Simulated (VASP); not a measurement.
A run of VASP 6.6.1:

The input INCAR:

```
SYSTEM = BeCd3S4
ALGO = Normal
EDIFF = 1E-6
ENCUT = 600
GGA = PE
GGA_COMPAT = .False.
ISIF = 2
ISMEAR = 0
LASPH = .True.
LCHARG = .True.
LELF = .True.
LREAL = .False.
LVHAR = .True.
LWAVE = .False.
NBANDS = 41
NELM = 120
PREC = Accurate
SIGMA = 0.15
```

The input KPOINTS:

```
k-points
0
Gamma
  2 2 2
  0 0 0
```

Contents of POSCAR:

```
BeCd3S4
1.0
    5.3765424269      0.0000000000      0.0000000000
    0.0000000000      5.3765424269      0.0000000000
    0.0000000000      0.0000000000      5.3765424269
Be Cd S
1 3 4
Direct
    0.5000000000      0.5000000000      0.5000000000
    0.0000000000      0.5000000000      0.5000000000
    0.5000000000      0.0000000000      0.5000000000
    0.5000000000      0.5000000000      0.0000000000
    0.5000000000      0.0000000000      0.0000000000
    0.0000000000      0.5000000000      0.0000000000
    0.0000000000      0.0000000000      0.5000000000
    0.0000000000      0.0000000000      0.0000000000
```

Potentials or basis: VASP PAW PBE potentials, release 64 (Be, Cd, S).

Command:

```sh
$ cat potpaw_PBE.64/Be/POTCAR potpaw_PBE.64/Cd/POTCAR potpaw_PBE.64/S/POTCAR > POTCAR
$ mpirun -np 1 vasp_std > vasp.out
```

Hardware: 1 thread of Intel Xeon 8481C, with other jobs on the host.

Q: How long does it take, and how much memory?

A: It took 32 s on 1 thread of Intel Xeon 8481C, on a shared host, peak memory 0.32 GiB. Counts: scf iterations 12, k points 4.
